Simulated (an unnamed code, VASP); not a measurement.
**Two plane-wave programs on ScAl3As4**

```
CELL_PARAMETERS angstrom
-3.55511 3.55511 3.55511
3.55511 -3.55511 3.55511
3.55511 3.55511 -3.55511
ATOMIC_POSITIONS crystal
Sc 0.00000 0.00000 0.00000
Al 0.00000 0.50000 0.50000
Al 0.50000 0.00000 0.50000
Al 0.50000 0.50000 0.00000
As 0.34217 0.00000 0.00000
As 0.00000 0.34217 0.00000
As 0.00000 0.00000 0.34217
As 0.65783 0.65783 0.65783
```

Change from the starting cell: species swapped into the NbTl3S4 type (I-43m, No. 217).

Alike in both runs: task relaxation of cell and atoms; functional PBE; k mesh 3 × 3 × 3; occupations gaussian, width 0.2 eV; no spin polarisation.

|  | VASP | unnamed code |
| --- | --- | --- |
| version | VASP 6.6.1 | unnamed code |
| potentials or method | VASP PAW PBE potentials, release 64 (Sc_sv, Al, As) | scalar-relativistic, plane waves, PAW |
| plane-wave cutoff (eV) | 500 | 420 |
| valence electrons in the cell | 40 | 80 |

|  | VASP | unnamed code | unnamed code less VASP |
| --- | --- | --- | --- |
| gap on the k mesh at the Fermi level, each at its own relaxed structure (eV) | none | none | - |
| relaxed volume (Å³/atom) | 18.06 | 17.92 | -0.142 |
| relaxed length of the cell vector where the two differ most in proportion (Å) | 5.725 | 5.710 | -0.0151 |

A gap of «none» marks a metal or a gap that the smearing closes. VASP's potentials hold 40 valence electrons a cell and the unnamed code's 80, so a difference there can come from the potentials and not from the codes.

The k mesh is coarse, so the values compare programs but aren't converged. Noted on VASP's run: the volume moved by over 15 %.

Time and hardware:

- unnamed code: 54 s of wall time on 1 thread of an Arm Neoverse N1, started by `dft run input.yaml --threads 1 --pin off --max-ram 2560MiB --backend cpu --events-out ev --progress --plain --runs-dir out`.

Each time is that of a single run on a shared host, so it is rough. The unnamed code's time covers its whole relaxation, of 8 steps. The unnamed code was a development build.
